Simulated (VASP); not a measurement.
Here is a VASP 6.6.1 calculation.

File INCAR:

```
PREC     = Accurate       # precision mode
ENCUT    = 500            # plane-wave cutoff, eV
EDIFF    = 1E-6           # SCF threshold, eV
ISMEAR   = 0              # smearing method
SIGMA    = 0.05           # smearing width, eV
LREAL    = F              # projectors in reciprocal space
LASPH    = T              # aspherical terms in the spheres
NELM     = 120            # most SCF steps
ALGO     = Normal         # electronic algorithm
ISIF     = 2              # what is computed and relaxed
LWAVE    = F              # write WAVECAR
LCHARG   = T              # write CHGCAR
GGA      = RE             # functional
IVDW     = 13             # dispersion correction
LELF     = T              # ELF
LVHAR    = T            
NBANDS   = 16             # bands
GGA_COMPAT= F
```

Contents of KPOINTS:

```
Automatic mesh
0
Gamma
  6 6 6
```

POSCAR

```
GaSb
1.0
    0.0000000000      3.0043664580      3.0043664580
    3.0043664580      0.0000000000      3.0043664580
    3.0043664580      3.0043664580      0.0000000000
Ga Sb
1 1
Direct
    0.0000000000      0.0000000000      0.0000000000
    0.7500000000      0.7500000000      0.7500000000
```

Potentials or basis: VASP PAW PBE potentials, release 64 (Ga_d, Sb).

The run is started by

```bash
$ cat potpaw_PBE.64/Ga_d/POTCAR potpaw_PBE.64/Sb/POTCAR > POTCAR
$ mpirun -np 1 vasp_std > vasp.out
```

Predict the pressure.

2.5 GPa.

What does it give for the band gap on the k mesh?

0.50 eV.

Caveat: semilocal functionals underestimate gaps, and a narrow one can read as zero; the PAW data sets were made with another functional, which shifts forces and pressure a little; spin-orbit coupling is left out, which moves the levels of the heavy elements. A k mesh can miss the band edges.

Timing: the revPBE+D4 single point behind this (2 atoms in its input) took 9.3 s of wall time on one MPI rank of Intel Xeon 8481C. The host was shared, so the time is rough.
